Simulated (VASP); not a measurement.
Here is a VASP 6.6.1 calculation.

The input INCAR:

```
PREC = Accurate
ENCUT = 520
EDIFF = 1E-6
ISMEAR = -1
SIGMA = 0.08
LREAL = F
LASPH = T
NELM = 100
ALGO = Normal
ISIF = 2
LWAVE = F
LCHARG = F
NBANDS = 10
```

Contents of KPOINTS:

```
regular mesh
0
Gamma
  13 13 13
```

POSCAR

```
Li
1.0
    1.3719014828     -0.7920676904      4.5430304277
    0.0000000000      1.5841353808      4.5430304277
   -1.3719014828     -0.7920676904      4.5430304277
Li
2
Direct
    0.2500000000      0.2500000000      0.2500000000
   -0.2500000000     -0.2500000000     -0.2500000000
```

Potentials or basis: VASP PAW LDA potentials, release 64 (Li_sv).

The run is started by

```console
$ cat potpaw_LDA.64/Li_sv/POTCAR > POTCAR
$ mpirun -np 1 vasp_std > vasp.out
```

What does it give for the band gap on the k mesh?

Zero (bands 3 and 4 overlap by 4.28 eV).

Run time: the LDA single point behind this (2 atoms in its input) took 40 s on one MPI rank of Intel Xeon 6975P-C (Granite Rapids). The host was shared with other jobs, which can slow a run.
